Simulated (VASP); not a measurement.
# CdPb26S27 (a cell with a defect) in VASP: electric field gradients with PBE

Aim: the electric field gradients of CdPb26S27 (a cell with a defect) with PBE.

Everything below comes from runs of VASP 6.6.1. Logs are shortened: lines on timing, memory, paths and dates and some standing lists are left out, and cuts for length are marked.

## Step 1: The cell of the first run

The cell holds a defect, 54 atoms: a = 12.583 Å, b = 12.583 Å, c = 12.583 Å, α = 60.00°, β = 60.00°, γ = 60.00°.

## Step 2: Electric field gradients, PBE

Contents of INCAR:

```
SYSTEM = CdPb26S27
PREC = Accurate ; ENCUT = 520
EDIFF = 1E-8 ; ISMEAR = -1
SIGMA = 0.01 ; LREAL = Auto
LASPH = .TRUE. ; NELM = 100
ALGO = Normal ; ISIF = 2
LWAVE = .FALSE. ; LCHARG = .FALSE.
GGA = PE ; LEFG = .TRUE.
NBANDS = 302 ; LUSENCCL = .FALSE.
```

Contents of KPOINTS:

```
regular mesh
0
G
  2 2 2
  0 0 0
```

Contents of POSCAR:

```
CdPb26S27
1.0
    0.0000000000      8.8972500000      8.8972500000
    8.8972500000      0.0000000000      8.8972500000
    8.8972500000      8.8972500000      0.0000000000
Cd Pb S
1 26 27
Direct
    0.0000000000      0.0000000000      0.0000000000
    0.0000000000      0.0000000000      0.3333333333
    0.0000000000      0.0000000000      0.6666666667
    0.0000000000      0.3333333333      0.0000000000
    0.0000000000      0.3333333333      0.3333333333
    0.0000000000      0.3333333333      0.6666666667
    0.0000000000      0.6666666667      0.0000000000
    0.0000000000      0.6666666667      0.3333333333
    0.0000000000      0.6666666667      0.6666666667
    0.3333333333      0.0000000000      0.0000000000
    0.3333333333      0.0000000000      0.3333333333
    0.3333333333      0.0000000000      0.6666666667
    0.3333333333      0.3333333333      0.0000000000
    0.3333333333      0.3333333333      0.3333333333
    0.3333333333      0.3333333333      0.6666666667
    0.3333333333      0.6666666667      0.0000000000
    0.3333333333      0.6666666667      0.3333333333
    0.3333333333      0.6666666667      0.6666666667
    0.6666666667      0.0000000000      0.0000000000
    0.6666666667      0.0000000000      0.3333333333
    0.6666666667      0.0000000000      0.6666666667
    0.6666666667      0.3333333333      0.0000000000
    0.6666666667      0.3333333333      0.3333333333
    0.6666666667      0.3333333333      0.6666666667
    0.6666666667      0.6666666667      0.0000000000
    0.6666666667      0.6666666667      0.3333333333
    0.6666666667      0.6666666667      0.6666666667
    0.1666666667      0.1666666667      0.1666666667
    0.1666666667      0.1666666667      0.5000000000
    0.1666666667      0.1666666667      0.8333333333
    0.1666666667      0.5000000000      0.1666666667
    0.1666666667      0.5000000000      0.5000000000
    0.1666666667      0.5000000000      0.8333333333
    0.1666666667      0.8333333333      0.1666666667
    0.1666666667      0.8333333333      0.5000000000
    0.1666666667      0.8333333333      0.8333333333
    0.5000000000      0.1666666667      0.1666666667
    0.5000000000      0.1666666667      0.5000000000
    0.5000000000      0.1666666667      0.8333333333
    0.5000000000      0.5000000000      0.1666666667
    0.5000000000      0.5000000000      0.5000000000
    0.5000000000      0.5000000000      0.8333333333
    0.5000000000      0.8333333333      0.1666666667
    0.5000000000      0.8333333333      0.5000000000
    0.5000000000      0.8333333333      0.8333333333
    0.8333333333      0.1666666667      0.1666666667
    0.8333333333      0.1666666667      0.5000000000
    0.8333333333      0.1666666667      0.8333333333
    0.8333333333      0.5000000000      0.1666666667
    0.8333333333      0.5000000000      0.5000000000
    0.8333333333      0.5000000000      0.8333333333
    0.8333333333      0.8333333333      0.1666666667
    0.8333333333      0.8333333333      0.5000000000
    0.8333333333      0.8333333333      0.8333333333
```

Potentials or basis: VASP PAW PBE potentials, release 64 (Cd, Pb_d, S).

Started as:

```sh
> cat potpaw_PBE.64/Cd/POTCAR potpaw_PBE.64/Pb_d/POTCAR potpaw_PBE.64/S/POTCAR > POTCAR
> mpirun -np 1 vasp_std > vasp.out
```

OUTCAR:

```text
SYSTEM = CdPb26S27
   PREC = Accurate
   ENCUT = 520
   EDIFF = 1E-8
   ISMEAR = -1
   LREAL = Auto
   LASPH = .TRUE.
   NELM = 100
   ISIF = 2
   GGA = PE

 ion  position               nearest neighbor table
   1  0.000  0.000  0.000-  30 2.97  34 2.97  36 2.97  46 2.97  48 2.97  52 2.97
   2  0.000  0.000  0.333-  34 2.97  46 2.97  35 2.97  28 2.97  47 2.97  53 2.97
   3  0.000  0.000  0.667-  36 2.97  48 2.97  29 2.97  47 2.97  35 2.97  54 2.97
   4  0.000  0.333  0.000-  30 2.97  46 2.97  33 2.97  28 2.97  49 2.97  51 2.97
   5  0.000  0.333  0.333-  28 2.97  47 2.97  49 2.97  29 2.97  31 2.97  50 2.97
   6  0.000  0.333  0.667-  29 2.97  30 2.97  48 2.97  51 2.97  50 2.97  32 2.97
[... 46 lines left out ...]
  53  0.833  0.833  0.500-  27 2.97  20 2.97   8 2.97   2 2.97  21 2.97   9 2.97
  54  0.833  0.833  0.833-   9 2.97  21 2.97  25 2.97  19 2.97   7 2.97   3 2.97

  LATTYP: Found a face centered cubic cell.
 ALAT       =    17.7945000000

  Lattice vectors:

 A1 = (   0.0000000000,   8.8972500000,   8.8972500000)
 A2 = (   8.8972500000,   0.0000000000,   8.8972500000)
 A3 = (   8.8972500000,   8.8972500000,   0.0000000000)

Analysis of symmetry for initial positions (statically):
=====================================================================
 Subroutine PRICEL returns:
 Original cell was already a primitive cell.

 Routine SETGRP: Setting up the symmetry group for a
 face centered cubic supercell.

 Subroutine GETGRP returns: Found 48 space group operations
 (whereof 48 operations were pure point group operations)
 out of a pool of 48 trial point group operations.

The static configuration has the point symmetry O_h .

Analysis of symmetry for dynamics (positions and initial velocities):
=====================================================================
 Subroutine PRICEL returns:
 Original cell was already a primitive cell.

 Routine SETGRP: Setting up the symmetry group for a
 face centered cubic supercell.

 Subroutine GETGRP returns: Found 48 space group operations
 (whereof 48 operations were pure point group operations)
 out of a pool of 48 trial point group operations.

The dynamic configuration has the point symmetry O_h .

 Subroutine INISYM returns: Found 48 space group operations
 (whereof 48 operations are pure point group operations),
 and found     1 'primitive' translations

----------------------------------------------------------------------------------------

                                     Primitive cell

  volume of cell :    1408.6314

  direct lattice vectors                    reciprocal lattice vectors
     0.000000000  8.897250000  8.897250000    -0.056197140  0.056197140  0.056197140
     8.897250000  0.000000000  8.897250000     0.056197140 -0.056197140  0.056197140
     8.897250000  8.897250000  0.000000000     0.056197140  0.056197140 -0.056197140

  length of vectors
    12.582611618 12.582611618 12.582611618     0.097336301  0.097336301  0.097336301

  position of ions in fractional coordinates (direct lattice)
     0.000000000  0.000000000  0.000000000
     0.000000000  0.000000000  0.333333333
     0.000000000  0.000000000  0.666666667
     0.000000000  0.333333333  0.000000000
     0.000000000  0.333333333  0.333333333
     0.000000000  0.333333333  0.666666667
[... 46 lines left out ...]
     0.833333333  0.833333333  0.500000000
     0.833333333  0.833333333  0.833333333

  ion indices of the primitive-cell ions
   primitive index   ion index
                 1           1
                 2           2
                 3           3
                 4           4
                 5           5
[... 103 lines left out ...]
   IBRION =     -1    ionic relax: 0-MD 1-quasi-New 2-CG
   NFREE  =      0    steps in history (QN), initial steepest desc. (CG)
   ISIF   =      2    stress and relaxation
   ISYM   =      2    0-nonsym 1-usesym 2-fastsym
   POTIM  = 0.5000    time-step for ionic-motion
   TEBEG  =    0.0;   TEEND  =   0.0 temperature during run
   PSTRESS=    0.0 pullay stress
   NELECT =     538.0000    total number of electrons
   NUPDOWN=      -1.0000    fix difference up-down
   EMIN   =  10.00;   EMAX   =-10.00  energy-range for DOS
   EFERMI =   0.00;   METHOD = LEGACY
   ISMEAR =    -1;   SIGMA  =   0.01  broadening in eV -4-tet -1-fermi 0-gaus
   EFERMI_NEDOS =   21; number of points for ismear=-14 and -15
   IALGO  =     38    algorithm
   IMIX   =      4    mixing-type and parameters
     AMIX     =   0.40;   BMIX     =  1.00
     AMIX_MAG =   1.60;   BMIX_MAG =  1.00
  volume/ion in A,a.u.               =      26.09       176.04
  Fermi-wavevector in a.u.,A,eV,Ry     =   1.187781  2.244581 19.195430  1.410824
  Thomas-Fermi vector in A             =   2.323925
   LORBIT       =      0    0 simple, 1 ext, 2 COOP (PROOUT), +10 PAW based schemes
   GGA     = PE    functional components
   LHFCALC =     F    Hartree Fock is set to
   AEXX    =    0.0000 exact exchange contribution
   IVDW    =     0    specifies the selected vdW correction
   LEPSILON=     F    determine dielectric tensor
   LRPA    =     F    only Hartree local field effects (RPA)
 non-spin polarized calculation
  energy-cutoff  :      520.00
  volume of cell :     1408.63
 maximum number of plane-waves:     38013
 NGX is ok and might be reduce to    96

 number of electron     537.9999953 magnetization

 Free energy of the ion-electron system (eV)
  ---------------------------------------------------
  ext. energy  EPLUGINS =         0.00000000
  ---------------------------------------------------
  free energy    TOTEN  =      -233.29601288 eV

  energy without entropy =     -233.29601288  energy(sigma->0) =     -233.29601288

 E-fermi :   5.8144     XC(G=0):  -9.6666

 val. band max:        5.5808324726   @ k =   0.5000   0.0000   0.0000
 cond. band min:       6.0329865922   @ k =   0.0000   0.0000   0.0000
 fundamental gap:      0.4521541196
 Fermi energy:         5.8144201405

 k-point     1 :       0.0000    0.0000    0.0000
  band No.  band energies     occupation
      1     -11.2616      2.00000
      2     -11.2432      2.00000
      3     -11.2432      2.00000
      4     -11.2323      2.00000
      5     -11.2323      2.00000
      6     -11.2323      2.00000
[... 841 lines left out ...]
    280       7.6411      0.00000
    281       7.6411      0.00000
 [bands above 281 left out]

------------------------ aborting loop because EDIFF is reached ----------------------------------------

  FORCE on cell =-STRESS in cart. coord.  units (eV):
  Direction    XX          YY          ZZ          XY          YZ          ZX
  --------------------------------------------------------------------------------------
  -------------------------------------------------------------------------------------
  Total       14.7927064     14.7927064     14.7927064      0.0000000      0.0000000     -0.0000000
  in kB       16.8252236     16.8252236     16.8252236      0.0000000      0.0000000     -0.0000000
  external PRESSURE =      16.8252236 kB  Pullay stress =       0.0000000 kB

 VOLUME and BASIS-vectors are now :
 -----------------------------------------------------------------------------
  energy-cutoff  :      520.00
  volume of cell :     1408.63
      direct lattice vectors                 reciprocal lattice vectors
     0.000000000  8.897250000  8.897250000    -0.056197140  0.056197140  0.056197140
     8.897250000  0.000000000  8.897250000     0.056197140 -0.056197140  0.056197140
     8.897250000  8.897250000  0.000000000     0.056197140  0.056197140 -0.056197140

 POSITION                                       TOTAL-FORCE (eV/Angst)
 -----------------------------------------------------------------------------------
      0.00000      0.00000      0.00000         0.000000     -0.000000     -0.000000
      2.96575      2.96575      0.00000        -0.047403     -0.047403     -0.000000
      5.93150      5.93150      0.00000         0.047403      0.047403     -0.000000
      2.96575      0.00000      2.96575        -0.047403     -0.000000     -0.047403
      5.93150      2.96575      2.96575        -0.007368      0.007368      0.007368
      8.89725      5.93150      2.96575         0.000000      0.047403     -0.047403
[... 46 lines left out ...]
     11.86300     11.86300     14.82875         0.005527      0.005527     -0.005527
     14.82875     14.82875     14.82875        -0.005527     -0.005527     -0.005527
 -----------------------------------------------------------------------------------
    total drift:                                0.000000      0.000000      0.000000

  FREE ENERGIE OF THE ION-ELECTRON SYSTEM (eV)
  ---------------------------------------------------
  free  energy   TOTEN  =      -233.2960128755 eV

  energy  without entropy=     -233.2960128755  energy(sigma->0) =     -233.29601288

 Electric field gradients (V/A^2)
---------------------------------------------------------------------
 ion       V_xx      V_yy      V_zz      V_xy      V_xz      V_yz
---------------------------------------------------------------------
   1       0.000     0.000    -0.000     0.002     0.002     0.002
   2       0.241     0.241    -0.482     5.403    -0.001    -0.001
   3       0.241     0.241    -0.482     5.403    -0.001    -0.001
   4       0.241    -0.482     0.241    -0.001     5.403    -0.001
   5       0.000    -0.000    -0.000    -0.154    -0.154     0.152
   6      -0.483     0.241     0.241    -0.001    -0.001    -5.406
[... 46 lines left out ...]
  53      -0.000    -0.000     0.000    -0.043     0.042     0.042
  54      -0.000    -0.000     0.000    -0.043    -0.043    -0.043
---------------------------------------------------------------------

 Electric field gradients after diagonalization (V/A^2)
 (convention: |V_zz| > |V_xx| > |V_yy|)
----------------------------------------------------------------------
 ion       V_xx      V_yy      V_zz     asymmetry (V_yy - V_xx)/ V_zz
----------------------------------------------------------------------
   1      -0.002    -0.002     0.004       0.000
   2      -5.162    -0.482     5.645       0.829
   3      -5.162    -0.482     5.645       0.829
   4      -5.162    -0.482     5.645       0.829
   5      -0.155    -0.152     0.307       0.010
   6      -5.165    -0.483     5.647       0.829
[... 46 lines left out ...]
  53       0.043     0.042    -0.085       0.014
  54       0.043     0.043    -0.086       0.000
----------------------------------------------------------------------

           NMR quadrupolar parameters

 Cq : quadrupolar parameter    Cq=e*Q*V_zz/h
 eta: asymmetry parameters     (V_yy - V_xx)/ V_zz
 Q  : nuclear electric quadrupole moment in mb (millibarn)
----------------------------------------------------------------------
 ion       Cq(MHz)       eta       Q (mb)
----------------------------------------------------------------------
   1       0.000       0.000       1.000
   2       0.014       0.829       1.000
   3       0.014       0.829       1.000
   4       0.014       0.829       1.000
   5       0.001       0.010       1.000
   6       0.014       0.829       1.000
[... 46 lines left out ...]
  53      -0.000       0.014       1.000
  54      -0.000       0.000       1.000
----------------------------------------------------------------------
```

It took 4.2 min on 1 × NVIDIA H100 80GB with 1 thread of AMD EPYC 7R13 (Zen 3), shared host; peak memory 2.6 GiB.

What came out:

| Item | Value |
| --- | --- |
| Free energy | -233.2960 eV |
| Pressure | 1.7 GPa |
| Largest force | 0.495 eV/Å |
| Band gap on the k mesh | 0.45 eV |
| Largest electric field gradient by atom | Cd +0.0; Pb +5.6, +0.3, +20.1 (each value once); S -0.1, +15.3, -0.3, -0.0 (each value once) V/Å² |

Forces on the atoms (eV/Å):
```
Cd   0.000  0.000  0.000
Pb  -0.047 -0.047  0.000
Pb   0.047  0.047  0.000
Pb  -0.047  0.000 -0.047
Pb  -0.007  0.007  0.007
Pb   0.000  0.047 -0.047
Pb   0.047  0.000  0.047
Pb   0.000 -0.047  0.047
Pb   0.007 -0.007 -0.007
Pb   0.000 -0.047 -0.047
Pb   0.007 -0.007  0.007
Pb   0.047  0.000 -0.047
Pb   0.007  0.007 -0.007
Pb  -0.007 -0.007 -0.007
Pb   0.000  0.000 -0.018
Pb   0.047 -0.047  0.000
Pb   0.000 -0.018  0.000
Pb   0.018  0.000  0.000
Pb   0.000  0.047  0.047
Pb  -0.047  0.000  0.047
Pb  -0.007  0.007 -0.007
Pb  -0.047  0.047  0.000
Pb  -0.018  0.000  0.000
Pb   0.000  0.018  0.000
Pb  -0.007 -0.007  0.007
Pb   0.000  0.000  0.018
Pb   0.007  0.007  0.007
S    0.006  0.006  0.006
S   -0.006 -0.006  0.006
S    0.000  0.000 -0.495
S   -0.006  0.006 -0.006
S    0.000  0.021  0.021
S   -0.021  0.000  0.021
S    0.000 -0.495  0.000
S   -0.021  0.021  0.000
S    0.495  0.000  0.000
S    0.006 -0.006 -0.006
S    0.021  0.000  0.021
S    0.000 -0.021  0.021
S    0.021  0.021  0.000
S    0.000  0.000  0.000
S   -0.021 -0.021  0.000
S    0.000  0.021 -0.021
S   -0.021  0.000 -0.021
S   -0.006  0.006  0.006
S   -0.495  0.000  0.000
S    0.021 -0.021  0.000
S    0.000  0.495  0.000
S    0.021  0.000 -0.021
S    0.000 -0.021 -0.021
S    0.006 -0.006  0.006
S    0.000  0.000  0.495
S    0.006  0.006 -0.006
S   -0.006 -0.006 -0.006
```

Levels at points of the mesh, in eV from the valence-band top:
```csv
k point,band 265,band 266,band 267,band 268,band 269,band 270,band 271,band 272,band 273,band 274
"(0.00, 0.00, 0.00)",-0.61,-0.61,-0.60,-0.60,-0.60,0.45,1.58,1.58,1.58,1.59
"(0.50, 0.00, 0.00)",-0.60,-0.58,-0.58,-0.55,0.00,0.52,1.15,1.32,1.32,1.36
"(0.50, 0.50, 0.00)",-0.99,-0.76,-0.64,-0.64,-0.64,0.80,1.89,1.89,1.89,1.90
```

Electric field gradients, principal values (V/Å²):
```tsv
atom	least	middle	greatest (by size)
1 Cd	-0.002	-0.002	0.004
2 Pb	-0.482	-5.162	5.645
3 Pb	-0.482	-5.162	5.645
4 Pb	-0.482	-5.162	5.645
5 Pb	-0.152	-0.155	0.307
6 Pb	-0.483	-5.165	5.647
7 Pb	-0.482	-5.162	5.645
8 Pb	-0.483	-5.165	5.647
9 Pb	-0.152	-0.155	0.307
10 Pb	-0.482	-5.162	5.645
11 Pb	-0.152	-0.155	0.307
12 Pb	-0.483	-5.165	5.647
13 Pb	-0.152	-0.155	0.307
14 Pb	-0.152	-0.152	0.304
15 Pb	-10.065	-10.068	20.133
16 Pb	-0.483	-5.165	5.647
17 Pb	-10.065	-10.068	20.133
18 Pb	-10.065	-10.068	20.133
19 Pb	-0.482	-5.162	5.645
20 Pb	-0.483	-5.165	5.647
21 Pb	-0.152	-0.155	0.307
22 Pb	-0.483	-5.165	5.647
23 Pb	-10.065	-10.068	20.133
24 Pb	-10.065	-10.068	20.133
25 Pb	-0.152	-0.155	0.307
26 Pb	-10.065	-10.068	20.133
27 Pb	-0.152	-0.152	0.304
28 S	0.043	0.043	-0.086
29 S	0.042	0.043	-0.085
30 S	-7.637	-7.637	15.274
31 S	0.042	0.043	-0.085
32 S	0.104	0.158	-0.263
33 S	0.105	0.157	-0.263
34 S	-7.637	-7.637	15.274
35 S	0.105	0.157	-0.263
36 S	-7.637	-7.637	15.274
37 S	0.042	0.043	-0.085
38 S	0.104	0.158	-0.263
39 S	0.105	0.157	-0.263
40 S	0.104	0.158	-0.263
41 S	0.000	0.000	-0.001
42 S	0.104	0.158	-0.263
43 S	0.105	0.157	-0.263
44 S	0.104	0.158	-0.263
45 S	0.042	0.043	-0.085
46 S	-7.637	-7.637	15.274
47 S	0.105	0.157	-0.263
48 S	-7.637	-7.637	15.274
49 S	0.105	0.157	-0.263
50 S	0.104	0.158	-0.263
51 S	0.042	0.043	-0.085
52 S	-7.637	-7.637	15.274
53 S	0.042	0.043	-0.085
54 S	0.043	0.043	-0.086
```

Caveat: without QUAD_EFG the Cq values of the log hold for a quadrupole moment of 1 mb, not for the nuclei; spin-orbit coupling is left out, which moves the levels of the heavy elements.
